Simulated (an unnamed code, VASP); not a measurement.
**Mg2C: VASP beside the unnamed code**

File INCAR:

```
PREC     = Accurate       # precision mode
ENCUT    = 600            # plane-wave cutoff, eV
EDIFF    = 1E-7           # SCF threshold, eV
ISMEAR   = 0              # smearing method
SIGMA    = 0.1            # smearing width, eV
LREAL    = F              # projectors in reciprocal space
LASPH    = T              # aspherical terms in the spheres
NELM     = 100            # most SCF steps
ALGO     = Normal         # electronic algorithm
ISIF     = 3              # what is computed and relaxed
LWAVE    = F              # write WAVECAR
LCHARG   = F              # write CHGCAR
GGA      = PE             # functional
IBRION   = 2              # ionic algorithm
NSW      = 90             # ionic steps
EDIFFG   = -0.04          # ionic threshold
```

Contents of KPOINTS:

```
regular mesh
0
Gamma
  4 4 4
```

Contents of POSCAR:

```
Mg2C
1.0
    4.1347563337     -2.3447509980      0.0000000000
    4.1347563337      2.3447509980      0.0000000000
    0.0000000000      0.0000000000      4.5666584926
Mg C
4 2
Direct
    0.8900000000      0.4500000000      0.2500000000
    0.5500000000      0.1100000000      0.2500000000
    0.4500000000      0.8900000000      0.7500000000
    0.1100000000      0.5500000000      0.7500000000
    0.7800000000      0.2200000000      0.7500000000
    0.2200000000      0.7800000000      0.2500000000
```

Input for the unnamed code:

```yaml
crystal:
  lattice:
    - [4.1347563337, -2.344750998, 0.0]
    - [4.1347563337, 2.344750998, 0.0]
    - [0.0, 0.0, 4.5666584926]
  atoms:
    - { symbol: Mg, position: [0.89, 0.45, 0.25] }
    - { symbol: Mg, position: [0.55, 0.11, 0.25] }
    - { symbol: Mg, position: [0.45, 0.89, 0.75] }
    - { symbol: Mg, position: [0.11, 0.55, 0.75] }
    - { symbol: C, position: [0.78, 0.22, 0.75] }
    - { symbol: C, position: [0.22, 0.78, 0.25] }
basis:
  ecutwfc: 420
kpoints:
  mp_grid: { grid: [4, 4, 4] }
hamiltonian:
  xc: pbe
scf:
  occupations: { method: gaussian, width: 0.1 }
  lower_state_search: "off"
output:
  forces: true
  stress: true
  eigenvalues: true
relax:
  adjacent_minimum: "off"
  f_tol: 0.04
  max_steps: 70
  cell: { stress_tol: 0.4 }
```

Alike in both runs: task relaxation of cell and atoms; functional PBE; k mesh 4 × 4 × 4; occupations gaussian, width 0.1 eV; no spin polarisation.

```csv
,VASP,unnamed code
version,VASP 6.6.1,unnamed code
potentials or method,"VASP PAW PBE potentials, release 64 (Mg, C)","scalar-relativistic, plane waves, PAW"
plane-wave cutoff (eV),600,420
valence electrons in the cell,16,48
```

```tsv
	VASP	unnamed code	unnamed code less VASP
gap on the k mesh at the Fermi level, each at its own relaxed structure (eV)	none	none	-
relaxed volume (Å³/atom)	14.80	14.93	+0.129
relaxed length of the cell vector where the two differ most in proportion (Å)	4.382	3.704	-0.6783
```

A gap of «none» marks a metal or a gap that the smearing closes. One of these differences is far larger than is usual between the two programs; its cause wasn't traced. VASP's potentials hold 16 valence electrons a cell and the unnamed code's 48, so a difference there can come from the potentials and not from the codes.

The k mesh is coarse, so the values compare programs but aren't converged.

Cost of the runs:

|  | VASP | unnamed code |
| --- | --- | --- |
| wall time | not given | 60 s |
| run on | 1 core | 1 thread |
| processor | Intel Xeon Platinum 8259CL (Skylake/Cascade Lake) | Arm Neoverse V1 |
| launch command | `mpirun -np 1 vasp_std > vasp.out` | `dft run input.yaml --threads 1 --pin off --max-ram 2560MiB --backend cpu --events-out ev --progress --plain --runs-dir out` |

Each run was timed once on a host shared with other jobs, which can slow it. The unnamed code's time covers its whole relaxation, of 18 steps. The unnamed code was a development build.
